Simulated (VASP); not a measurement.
# Al in VASP: single point with PBEsol+D4

Aim: the single point of Al with PBEsol+D4.

Everything below comes from runs of VASP 6.6.1. Logs are shortened: lines on timing, memory, paths and dates and some standing lists are left out, and cuts for length are marked.

## (1) The cell of the first run

The cell holds a slab with vacuum, 12 atoms: a = 5.517 Å, b = 5.517 Å, c = 24.700 Å, α = 90.00°, β = 90.00°, γ = 120.00°.

## (2) Single point, PBEsol+D4

Input file INCAR:

```
SYSTEM = Al
ALGO = Normal ; DIPOL = 0.5 0.5 0.379
EDIFF = 1E-6 ; ENCUT = 400
GGA = PS ; GGA_COMPAT = .False.
IDIPOL = 3 ; ISIF = 2
ISMEAR = 1 ; IVDW = 13
LASPH = .True. ; LCHARG = .False.
LDIPOL = .True. ; LREAL = .False.
LWAVE = .False. ; NBANDS = 30
NELM = 120 ; NELMDL = -8
PREC = Accurate ; SIGMA = 0.1
```

Input file KPOINTS:

```
k-points
0
Gamma
  9 9 1
  0 0 0
```

Input file POSCAR:

```
Al
1.0
    0.0000000000      5.5173251248      0.0000000000
   -4.7781437190     -2.7586625624      0.0000000000
    0.0000000000      0.0000000000     24.6996809412
Al
12
Direct
    0.0000000000      0.0000000000      0.2834044706
    0.0000000000      0.5000000000      0.2834044706
    0.5000000000      1.0000000000      0.2834044706
    0.5000000000      0.5000000000      0.2834044706
    0.3333333333      0.1666666667      0.3787274849
    0.3318913536      0.6668174838      0.3786641605
    0.8349261301      0.1681086464      0.3786641605
    0.8331825162      0.6650738699      0.3786641605
    0.6666255995      0.3373127230      0.4749776362
    0.6666666667      0.8333333333      0.4711760485
    0.1626872770      0.3293128765      0.4749776362
    0.1706871235      0.8333744005      0.4749776362
```

Potentials or basis: VASP PAW PBE potentials, release 64 (Al).

Command:

```
> cat potpaw_PBE.64/Al/POTCAR > POTCAR
> mpirun -np 1 vasp_std > vasp.out
```

OUTCAR:

```text
SYSTEM = Al
   EDIFF = 1E-6
   ENCUT = 400
   GGA = PS
   ISIF = 2
   ISMEAR = 1
   IVDW = 13
   LASPH = .True.
   LREAL = .False.
   NELM = 120
   NELMDL = -8
   PREC = Accurate

 ion  position               nearest neighbor table
   1  0.000  0.000  0.283-   2 2.76   4 2.76   2 2.76   4 2.76   3 2.76   3 2.76   7 2.84   5 2.84
                             8 2.85
   2  0.000  0.500  0.283-   1 2.76   3 2.76   1 2.76   3 2.76   4 2.76   4 2.76   7 2.84   6 2.84
                             8 2.84
   3  0.500  0.000  0.283-   2 2.76   4 2.76   4 2.76   2 2.76   1 2.76   1 2.76   6 2.84   5 2.84
                             7 2.85
   4  0.500  0.500  0.283-   1 2.76   3 2.76   3 2.76   1 2.76   2 2.76   2 2.76   8 2.84   5 2.84
                             6 2.85
   5  0.333  0.167  0.379-   6 2.75   8 2.75   7 2.75   8 2.76   6 2.76   7 2.76   4 2.84   1 2.84
                             3 2.84  11 2.86   9 2.86  12 2.86
   6  0.332  0.667  0.379-   7 2.75   8 2.75   5 2.75   5 2.76   7 2.77   8 2.77  10 2.79   2 2.84
                             3 2.84   4 2.85  12 2.85  11 2.87
   7  0.835  0.168  0.379-   6 2.75   8 2.75   5 2.75   5 2.76   8 2.77   6 2.77  10 2.79   2 2.84
                             1 2.84   3 2.85  11 2.85   9 2.87
   8  0.833  0.665  0.379-   7 2.75   6 2.75   5 2.75   5 2.76   7 2.77   6 2.77  10 2.79   2 2.84
                             4 2.84   1 2.85   9 2.85  12 2.87
   9  0.667  0.337  0.475-  10 2.74  12 2.76  11 2.76  12 2.76  11 2.76  10 2.78   8 2.85   5 2.86
                             7 2.87
  10  0.667  0.833  0.471-   9 2.74  11 2.74  12 2.74  12 2.78  11 2.78   9 2.78   8 2.79   7 2.79
                             6 2.79
  11  0.163  0.329  0.475-  10 2.74  12 2.76   9 2.76  12 2.76   9 2.76  10 2.78   7 2.85   5 2.86
                             6 2.87
  12  0.171  0.833  0.475-  10 2.74   9 2.76  11 2.76  11 2.76   9 2.76  10 2.78   6 2.85   5 2.86
                             8 2.87

  LATTYP: Found a hexagonal cell.
 ALAT       =     5.5173251248
 C/A-ratio  =     4.4767492186

  Lattice vectors:

 A1 = (   0.0000000000,   5.5173251248,   0.0000000000)
 A2 = (  -4.7781437190,  -2.7586625624,   0.0000000000)
 A3 = (   0.0000000000,   0.0000000000,  24.6996809412)

Analysis of symmetry for initial positions (statically):
=====================================================================
 Subroutine PRICEL returns:
 Original cell was already a primitive cell.

 Routine SETGRP: Setting up the symmetry group for a
 hexagonal supercell.

 Subroutine GETGRP returns: Found  3 space group operations
 (whereof  1 operations were pure point group operations)
 out of a pool of 24 trial point group operations.

The static configuration has the point symmetry C_1 .
 The point group associated with its full space group is C_3 .

Analysis of symmetry for dynamics (positions and initial velocities):
=====================================================================
 Subroutine PRICEL returns:
 Original cell was already a primitive cell.

 Routine SETGRP: Setting up the symmetry group for a
 hexagonal supercell.

 Subroutine GETGRP returns: Found  3 space group operations
 (whereof  1 operations were pure point group operations)
 out of a pool of 24 trial point group operations.

The dynamic configuration has the point symmetry C_1 .
 The point group associated with its full space group is C_3 .

 Subroutine INISYM returns: Found  3 space group operations
 (whereof  1 operations are pure point group operations),
 and found     1 'primitive' translations

----------------------------------------------------------------------------------------

                                     Primitive cell

  volume of cell :     651.1471

  direct lattice vectors                    reciprocal lattice vectors
     0.000000000  5.517325125  0.000000000    -0.104643148  0.181247249  0.000000000
    -4.778143719 -2.758662562  0.000000000    -0.209286296  0.000000000  0.000000000
     0.000000000  0.000000000 24.699680941     0.000000000  0.000000000  0.040486353

  length of vectors
     5.517325125  5.517325125 24.699680941     0.209286296  0.209286296  0.040486353

  position of ions in fractional coordinates (direct lattice)
     0.000000000  0.000000000  0.283404471
     0.000000000  0.500000000  0.283404471
     0.500000000  0.000000000  0.283404471
     0.500000000  0.500000000  0.283404471
     0.333333333  0.166666667  0.378727485
     0.331891354  0.666817484  0.378664161
     0.834926130  0.168108646  0.378664161
     0.833182516  0.665073870  0.378664161
     0.666625600  0.337312723  0.474977636
     0.666666667  0.833333333  0.471176048
     0.162687277  0.329312876  0.474977636
     0.170687124  0.833374400  0.474977636

  ion indices of the primitive-cell ions
   primitive index   ion index
                 1           1
                 2           2
                 3           3
                 4           4
                 5           5
                 6           6
                 7           7
                 8           8
                 9           9
                10          10
                11          11
                12          12

----------------------------------------------------------------------------------------

 KPOINTS: k-points

Automatic generation of k-mesh.
 Grid dimensions read from file:
 generate k-points for:    9    9    1

 Generating k-lattice:

  Cartesian coordinates                     Fractional coordinates (reciprocal lattice)
    -0.011627016  0.020138583  0.000000000     0.111111111  0.000000000  0.000000000
    -0.023254033  0.000000000  0.000000000     0.000000000  0.111111111  0.000000000
     0.000000000  0.000000000  0.040486353     0.000000000  0.000000000  1.000000000

  Length of vectors
     0.023254033  0.023254033  0.040486353

  Shift w.r.t. Gamma in fractional coordinates (k-lattice)
     0.000000000  0.000000000  0.000000000

 Subroutine IBZKPT returns following result:
 ===========================================

 Found     15 irreducible k-points:

 Following reciprocal coordinates:
            Coordinates               Weight
  0.000000  0.000000  0.000000      1.000000
  0.111111  0.000000  0.000000      6.000000
  0.222222  0.000000  0.000000      6.000000
  0.333333  0.000000  0.000000      6.000000
  0.444444  0.000000  0.000000      6.000000
  0.111111  0.111111  0.000000      6.000000
  0.222222  0.111111  0.000000      6.000000
 -0.222222  0.333333  0.000000      6.000000
  0.333333  0.111111  0.000000      6.000000
 -0.333333  0.444444  0.000000      6.000000
  0.444444  0.111111  0.000000      6.000000
  0.222222  0.222222  0.000000      6.000000
  0.333333  0.222222  0.000000      6.000000
 -0.333333 -0.444444  0.000000      6.000000
  0.333333  0.333333  0.000000      2.000000
   k-points           NKPTS =     15   k-points in BZ     NKDIM =     15   number of bands    NBANDS=     30
   number of dos      NEDOS =    301   number of ions     NIONS =     12
   total plane-waves  NPLWV = 209952
   dimension x,y,z NGX =    36 NGY =   36 NGZ =  162
   dimension x,y,z NGXF=    72 NGYF=   72 NGZF=  324
   ions per type =              12
   NGX,Y,Z   is equivalent  to a cutoff of  10.85, 10.85, 10.90 a.u.
   NGXF,Y,Z  is equivalent  to a cutoff of  21.69, 21.69, 21.81 a.u.
 SYSTEM =  Al
   PREC   = accura    normal or accurate (medium, high low for compatibility)
   ISTART =      0    job   : 0-new  1-cont  2-samecut
   ICHARG =      2    charge: 1-file 2-atom 10-const
   ISPIN  =      1    spin polarized calculation?
   LNONCOLLINEAR =      F non collinear calculations
   LSORBIT =      F    spin-orbit coupling
   LASPH  =      T    aspherical Exc in radial PAW
   ENCUT  =  400.0 eV  29.40 Ry    5.42 a.u.   9.00  9.00 40.28*2*pi/ulx,y,z
   NELM   =    120;   NELMIN=  2; NELMDL= -8     # of ELM steps
   EDIFF  = 0.1E-05   stopping-criterion for ELM
   LREAL  =      F    real-space projection
   EDIFFG = 0.1E-04   stopping-criterion for IOM
   NSW    =      0    number of steps for IOM
   IBRION =     -1    ionic relax: 0-MD 1-quasi-New 2-CG
   NFREE  =      0    steps in history (QN), initial steepest desc. (CG)
   ISIF   =      2    stress and relaxation
   ISYM   =      2    0-nonsym 1-usesym 2-fastsym
   POTIM  = 0.5000    time-step for ionic-motion
   TEBEG  =    0.0;   TEEND  =   0.0 temperature during run
   PSTRESS=    0.0 pullay stress
   NELECT =      36.0000    total number of electrons
   NUPDOWN=      -1.0000    fix difference up-down
   EMIN   =  10.00;   EMAX   =-10.00  energy-range for DOS
   EFERMI =   0.00;   METHOD = LEGACY
   ISMEAR =     1;   SIGMA  =   0.10  broadening in eV -4-tet -1-fermi 0-gaus
   EFERMI_NEDOS =   21; number of points for ismear=-14 and -15
   IALGO  =     38    algorithm
   IMIX   =      4    mixing-type and parameters
     AMIX     =   0.40;   BMIX     =  1.00
     AMIX_MAG =   1.60;   BMIX_MAG =  1.00
  volume/ion in A,a.u.               =      54.26       366.18
  Fermi-wavevector in a.u.,A,eV,Ry     =   0.623662  1.178550  5.292045  0.388954
  Thomas-Fermi vector in A             =   1.683947
   LORBIT       =      0    0 simple, 1 ext, 2 COOP (PROOUT), +10 PAW based schemes
   GGA     = PS    functional components
   LHFCALC =     F    Hartree Fock is set to
   AEXX    =    0.0000 exact exchange contribution
   IVDW    =    13    specifies the selected vdW correction
   LEPSILON=     F    determine dielectric tensor
   LRPA    =     F    only Hartree local field effects (RPA)
 non-spin polarized calculation
 Methfessel and Paxton  Order N= 1 SIGMA  =   0.10
  energy-cutoff  :      400.00
  volume of cell :      651.15
 maximum number of plane-waves:     11877
   NGX = 17   NGY = 17   NGZ = 81

 dipolmoment           0.000000      0.000000     -0.000010 electrons x Angstroem

 number of electron      36.0000001 magnetization

 dipolmoment           0.000000      0.000000      0.000005 electrons x Angstroem

 Free energy of the ion-electron system (eV)
  ---------------------------------------------------
  ext. energy  EPLUGINS =         0.00000000
  ---------------------------------------------------
  free energy    TOTEN  =       -45.86975148 eV

  energy without entropy =      -45.87797580  energy(sigma->0) =      -45.87249292

 E-fermi :  -0.1755     XC(G=0):  -3.7444

 val. band max:       -0.2636763095   @ k =   0.2222   0.0000   0.0000
 cond. band min:      -0.1398425999   @ k =   0.3333   0.0000   0.0000
 fundamental gap:      0.1238337096
 Fermi energy:        -0.1755414565

 k-point     1 :       0.0000    0.0000    0.0000
  band No.  band energies     occupation
      1     -11.2678      2.00000
      2      -9.6068      2.00000
      3      -7.0283      2.00000
      4      -5.0779      2.00000
      5      -5.0401      2.00000
      6      -5.0401      2.00000
[... 22 lines left out ...]
     29       2.2834      0.00000
     30       2.4228      0.00000

 k-point     2 :       0.1111    0.0000    0.0000
  band No.  band energies     occupation
      1     -11.1881      2.00000
      2      -9.5277      2.00000
      3      -6.9495      2.00000
      4      -6.2682      2.00000
      5      -5.5946      2.00000
      6      -5.5769      2.00000
[... 421 lines left out ...]
 k-point    15 :       0.3333    0.3333    0.0000
  band No.  band energies     occupation
      1      -9.1481      2.00000
      2      -9.1330      2.00000
      3      -9.1159      2.00000
      4      -7.4928      2.00000
      5      -7.4912      2.00000
      6      -7.4844      2.00000
[... 22 lines left out ...]
     29       3.4721      0.00000
     30       3.5061      0.00000

------------------------ aborting loop because EDIFF is reached ----------------------------------------

 vacuum level on the upper side and lower side of the slab       (xc-potential included)        -0.087        -0.090

  DFT-D4 for vdW energy calculation

  Edisp (eV):   -1.65787

  FORCE on cell =-STRESS in cart. coord.  units (eV):
  Direction    XX          YY          ZZ          XY          YZ          ZX
  --------------------------------------------------------------------------------------
  -------------------------------------------------------------------------------------
  Total       0.89307     0.89307    -0.32468    -0.00000    -0.00000     0.00000
  in kB       2.19745     2.19745    -0.79888    -0.00000    -0.00000     0.00000
  external pressure =        1.20 kB  Pullay stress =        0.00 kB

 VOLUME and BASIS-vectors are now :
 -----------------------------------------------------------------------------
  energy-cutoff  :      400.00
  volume of cell :      651.15
      direct lattice vectors                 reciprocal lattice vectors
     0.000000000  5.517325125  0.000000000    -0.104643148  0.181247249  0.000000000
    -4.778143719 -2.758662562  0.000000000    -0.209286296  0.000000000  0.000000000
     0.000000000  0.000000000 24.699680941     0.000000000  0.000000000  0.040486353

 POSITION                                       TOTAL-FORCE (eV/Angst)
 -----------------------------------------------------------------------------------
      0.00000      0.00000      7.00000         0.003523     -0.000074      0.017478
     -2.38907     -1.37933      7.00000        -0.000000     -0.000000      0.007725
      0.00000      2.75866      7.00000        -0.001697      0.003088      0.017478
     -2.38907      1.37933      7.00000        -0.001826     -0.003014      0.017478
     -0.79636      1.37933      9.35445        -0.000000     -0.000000      0.052906
     -3.18615     -0.00837      9.35288         0.016384      0.030027     -0.019751
     -0.80325      4.14280      9.35288         0.017812     -0.029203     -0.019751
     -3.17782      2.76222      9.35288        -0.034196     -0.000824     -0.019751
     -1.61173      2.74746     11.73180         0.077720      0.041852     -0.078664
     -3.98179      1.37933     11.63790        -0.000000     -0.000000      0.182183
     -1.57350     -0.01086     11.73180        -0.075105      0.046381     -0.078664
     -3.98198     -1.35726     11.73180        -0.002615     -0.088233     -0.078664
 -----------------------------------------------------------------------------------
    total drift:                                0.000000     -0.000000      0.000035

  FREE ENERGIE OF THE ION-ELECTRON SYSTEM (eV)
  ---------------------------------------------------
  free  energy   TOTEN  =       -47.5276171960 eV

  energy  without entropy=      -47.5358415163  energy(sigma->0) =      -47.53035864

 vacuum level on the upper side and lower side of the slab         3.559         3.556
```

Wall time 5.6 min (1 thread of Intel Xeon (Emerald Rapids), shared host); peak memory 0.52 GiB.

What came out:

```
Free energy                : -47.5276 eV
Largest force              : 0.182 eV/Å
Band gap on the k mesh     : zero (bands 18 and 19 overlap by 1.41 eV)
Dispersion energy per atom : -0.138 eV
```

Forces on the atoms (eV/Å):
```
Al   0.004  0.000  0.017
Al   0.000  0.000  0.008
Al  -0.002  0.003  0.017
Al  -0.002 -0.003  0.017
Al   0.000  0.000  0.053
Al   0.016  0.030 -0.020
Al   0.018 -0.029 -0.020
Al  -0.034 -0.001 -0.020
Al   0.078  0.042 -0.079
Al   0.000  0.000  0.182
Al  -0.075  0.046 -0.079
Al  -0.003 -0.088 -0.079
```

Caveat: the PAW data sets were made with another functional, which shifts forces and pressure a little.

The gap in the log of VASP goes by the Fermi energy; the results here count the filled bands.